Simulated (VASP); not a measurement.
# CaRu (Fm-3m) in VASP: relaxation of cell and atoms with PBE

Aim: the relaxation of cell and atoms of CaRu with PBE.

Program: VASP 6.6.1. These are calculated values, not measurements. Logs are shortened: lines on timing, memory, paths and dates and some standing lists are left out, and cuts for length are marked.

### Step 1. The cell of the first run

The structure is cubic, space group Fm-3m (No. 225). The conventional cell has a = 5.510 Å, b = 5.510 Å, c = 5.510 Å, α = 90.00°, β = 90.00°, γ = 90.00°. Within 3.6 Å of Ca (site symmetry m-3m) lie 6 Ru at 2.76 Å. Within 3.6 Å of Ru (site symmetry m-3m) lie 6 Ca at 2.76 Å.

### Step 2. Relaxation of cell and atoms, PBE

Contents of INCAR:

```
ALGO = Normal ; EDIFF = 1E-7
EDIFFG = -0.04 ; ENCUT = 500
GGA = PE ; GGA_COMPAT = F
IBRION = 2 ; ISIF = 3
ISMEAR = 0 ; LASPH = T
LCHARG = F ; LREAL = F
LWAVE = F ; NELM = 120
NELMIN = 4 ; NSW = 90
PREC = Accurate ; SIGMA = 0.1
```

Contents of KPOINTS:

```
k-points
0
Gamma
  6 6 6
```

Contents of POSCAR:

```
CaRu
1.0
    0.0000000000      2.7550102506      2.7550102506
    2.7550102506      0.0000000000      2.7550102506
    2.7550102506      2.7550102506      0.0000000000
Ca Ru
1 1
Direct
    0.0000000000      0.0000000000      0.0000000000
    0.5000000000      0.5000000000      0.5000000000
```

Potentials or basis: VASP PAW PBE potentials, release 64 (Ca_sv, Ru_pv).

Launch:

```
$ cat potpaw_PBE.64/Ca_sv/POTCAR potpaw_PBE.64/Ru_pv/POTCAR > POTCAR
$ mpirun -np 1 vasp_std > vasp.out
```

OUTCAR:

```text
EDIFF = 1E-7
   EDIFFG = -0.04
   ENCUT = 500
   GGA = PE
   IBRION = 2
   ISIF = 3
   ISMEAR = 0
   LASPH = T
   LREAL = F
   NELM = 120
   NELMIN = 4
   NSW = 90
   PREC = Accurate

 ion  position               nearest neighbor table
   1  0.000  0.000  0.000-   2 2.76   2 2.76   2 2.76   2 2.76   2 2.76   2 2.76
   2  0.500  0.500  0.500-   1 2.76   1 2.76   1 2.76   1 2.76   1 2.76   1 2.76

  LATTYP: Found a face centered cubic cell.
 ALAT       =     5.5100205012

  Lattice vectors:

 A1 = (   0.0000000000,   2.7550102506,   2.7550102506)
 A2 = (   2.7550102506,   0.0000000000,   2.7550102506)
 A3 = (   2.7550102506,   2.7550102506,   0.0000000000)

Analysis of symmetry for initial positions (statically):
=====================================================================
 Subroutine PRICEL returns:
 Original cell was already a primitive cell.

 Routine SETGRP: Setting up the symmetry group for a
 face centered cubic supercell.

 Subroutine GETGRP returns: Found 48 space group operations
 (whereof 48 operations were pure point group operations)
 out of a pool of 48 trial point group operations.

The static configuration has the point symmetry O_h .

Analysis of symmetry for dynamics (positions and initial velocities):
=====================================================================
 Subroutine PRICEL returns:
 Original cell was already a primitive cell.

 Routine SETGRP: Setting up the symmetry group for a
 face centered cubic supercell.

 Subroutine GETGRP returns: Found 48 space group operations
 (whereof 48 operations were pure point group operations)
 out of a pool of 48 trial point group operations.

The dynamic configuration has the point symmetry O_h .

 Subroutine INISYM returns: Found 48 space group operations
 (whereof 48 operations are pure point group operations),
 and found     1 'primitive' translations

----------------------------------------------------------------------------------------

                                     Primitive cell

  volume of cell :      41.8215

  direct lattice vectors                    reciprocal lattice vectors
     0.000000000  2.755010251  2.755010251    -0.181487528  0.181487528  0.181487528
     2.755010251  0.000000000  2.755010251     0.181487528 -0.181487528  0.181487528
     2.755010251  2.755010251  0.000000000     0.181487528  0.181487528 -0.181487528
[... 62 lines left out ...]
   ions per type =               1   1
   NGX,Y,Z   is equivalent  to a cutoff of  11.95, 11.95, 11.95 a.u.
   NGXF,Y,Z  is equivalent  to a cutoff of  23.89, 23.89, 23.89 a.u.
 SYSTEM =  unknown system
   PREC   = accura    normal or accurate (medium, high low for compatibility)
   ISTART =      0    job   : 0-new  1-cont  2-samecut
   ICHARG =      2    charge: 1-file 2-atom 10-const
   ISPIN  =      1    spin polarized calculation?
   LNONCOLLINEAR =      F non collinear calculations
   LSORBIT =      F    spin-orbit coupling
   LASPH  =      T    aspherical Exc in radial PAW
   ENCUT  =  500.0 eV  36.75 Ry    6.06 a.u.   7.10  7.10  7.10*2*pi/ulx,y,z
   NELM   =    120;   NELMIN=  4; NELMDL= -5     # of ELM steps
   EDIFF  = 0.1E-06   stopping-criterion for ELM
   LREAL  =      F    real-space projection
   EDIFFG = -.4E-01   stopping-criterion for IOM
   NSW    =     90    number of steps for IOM
   IBRION =      2    ionic relax: 0-MD 1-quasi-New 2-CG
   NFREE  =      1    steps in history (QN), initial steepest desc. (CG)
   ISIF   =      3    stress and relaxation
   ISYM   =      2    0-nonsym 1-usesym 2-fastsym
   POTIM  = 0.5000    time-step for ionic-motion
   TEBEG  =    0.0;   TEEND  =   0.0 temperature during run
   PSTRESS=    0.0 pullay stress
   NELECT =      24.0000    total number of electrons
   NUPDOWN=      -1.0000    fix difference up-down
   EMIN   =  10.00;   EMAX   =-10.00  energy-range for DOS
   EFERMI =   0.00;   METHOD = LEGACY
   ISMEAR =     0;   SIGMA  =   0.10  broadening in eV -4-tet -1-fermi 0-gaus
   EFERMI_NEDOS =   21; number of points for ismear=-14 and -15
   IALGO  =     38    algorithm
   IMIX   =      4    mixing-type and parameters
     AMIX     =   0.40;   BMIX     =  1.00
     AMIX_MAG =   1.60;   BMIX_MAG =  1.00
  volume/ion in A,a.u.               =      20.91       141.11
  Fermi-wavevector in a.u.,A,eV,Ry     =   1.360438  2.570855 25.181541  1.850791
  Thomas-Fermi vector in A             =   2.487100
   LORBIT       =      0    0 simple, 1 ext, 2 COOP (PROOUT), +10 PAW based schemes
   GGA     = PE    functional components
   LHFCALC =     F    Hartree Fock is set to
   AEXX    =    0.0000 exact exchange contribution
   IVDW    =     0    specifies the selected vdW correction
   LEPSILON=     F    determine dielectric tensor
   LRPA    =     F    only Hartree local field effects (RPA)
 conjugate gradient relaxation of ions
 non-spin polarized calculation
 Gauss-broadening in eV      SIGMA  =   0.10
  energy-cutoff  :      500.00
  volume of cell :       41.82
 maximum number of plane-waves:      1073
   NGX = 15   NGY = 15   NGZ = 15

--------------------------------------- Ionic step        1  -------------------------------------------

 number of electron      24.0000003 magnetization

 Free energy of the ion-electron system (eV)
  ---------------------------------------------------
  ext. energy  EPLUGINS =         0.00000000
  ---------------------------------------------------
  free energy    TOTEN  =        -8.71391863 eV

  energy without entropy =       -8.69745223  energy(sigma->0) =       -8.70568543

------------------------ aborting loop because EDIFF is reached ----------------------------------------

  FORCE on cell =-STRESS in cart. coord.  units (eV):
  Direction    XX          YY          ZZ          XY          YZ          ZX
  --------------------------------------------------------------------------------------
  -------------------------------------------------------------------------------------
  Total        1.3965266      1.3965266      1.3965266     -0.0000000      0.0000000      0.0000000
  in kB       53.5007834     53.5007834     53.5007834     -0.0000000      0.0000000      0.0000000
  external PRESSURE =      53.5007834 kB  Pullay stress =       0.0000000 kB
[... 59 lines left out ...]
--------------------------------------- Ionic step        3  -------------------------------------------

 number of electron      23.9999992 magnetization

 Free energy of the ion-electron system (eV)
  ---------------------------------------------------
  ext. energy  EPLUGINS =         0.00000000
  ---------------------------------------------------
  free energy    TOTEN  =        -8.77370403 eV

  energy without entropy =       -8.75506896  energy(sigma->0) =       -8.76438649

 E-fermi :   4.5646     XC(G=0): -10.3393

 val. band max:        4.5299083153   @ k =   0.5000   0.1667   0.0000
 cond. band min:       4.6024453658   @ k =  -0.3333   0.3333   0.1667
 fundamental gap:      0.0725370505
 Fermi energy:         4.5645585574

 k-point     1 :       0.0000    0.0000    0.0000
  band No.  band energies     occupation
      1     -36.5882      2.00000
      2     -36.5882      2.00000
      3     -36.5882      2.00000
      4     -34.8590      2.00000
      5     -15.8979      2.00000
      6     -15.8979      2.00000
[... 322 lines left out ...]
  FREE ENERGIE OF THE ION-ELECTRON SYSTEM (eV)
  ---------------------------------------------------
  free  energy   TOTEN  =        -8.7737040320 eV

  energy  without entropy=       -8.7550689573  energy(sigma->0) =       -8.76438649

 reached required accuracy - stopping structural energy minimisation
```

CONTCAR:

```text
CaRu
   1.00000000000000
    -0.0000000000000000    2.8369457595838337    2.8369457595838337
     2.8369457595838337    0.0000000000000000    2.8369457595838337
     2.8369457595838337    2.8369457595838337   -0.0000000000000000
  Ca              Ru
     1     1
Direct
     0.0000000000000000    0.0000000000000000    0.0000000000000000
     0.5000000000000000    0.5000000000000000    0.5000000000000000

  0.00000000E+00  0.00000000E+00  0.00000000E+00
  0.00000000E+00  0.00000000E+00  0.00000000E+00
```

Wall time 38 s (1 thread of Intel Xeon 8481C, shared host); peak memory 0.16 GiB.

Results:

```yaml
Free_energy: -8.7737 eV
Relaxed_volume: 22.83 Å³/atom
Relaxed_cell: a = 4.012 Å, b = 4.012 Å, c = 4.012 Å, α = 60.00°, β = 60.00°, γ = 60.00°
Space_group_after_relaxing_to_0.1_Å: Fm-3m (No. 225)
Energy_gained_by_relaxing: 29.9 meV/atom
Ionic_steps: 3
Pressure_after_relaxing: 0.0 GPa
Band_gap_on_the_k_mesh: zero (bands 12 and 13 overlap by 1.46 eV)
```

The path:
```tsv
step	energy change (eV)	largest force (eV/Å)	pressure (GPa)	volume (Å³)
1	0.0000	0.0000	5.35	41.82
2	-0.0589	0.0000	-0.56	46.19
3	-0.0598	0.0000	0.02	45.66
```

Final structure:
```yaml
crystal:
  lattice:
    - [0.00000, 2.83695, 2.83695]
    - [2.83695, 0.00000, 2.83695]
    - [2.83695, 2.83695, 0.00000]
  atoms:
    - { symbol: Ca, position: [0.00000, 0.00000, 0.00000] }
    - { symbol: Ru, position: [0.50000, 0.50000, 0.50000] }
```

Levels at points of the mesh, in eV from the Fermi level:
```csv
k point,band 9,band 10,band 11,band 12,band 13,band 14,band 15,band 16
"(0.00, 0.00, 0.00)",-1.29,-1.29,-1.26,-1.26,-1.26,5.84,5.84,5.84
"(0.50, 0.00, 0.00)",-0.62,-0.62,-0.47,0.05,0.05,1.48,3.32,3.32
"(0.50, 0.50, 0.00)",-1.53,-0.81,0.19,0.19,0.25,1.12,5.26,5.75
```

The gap in the log of VASP goes by the Fermi energy; the results here count the filled bands.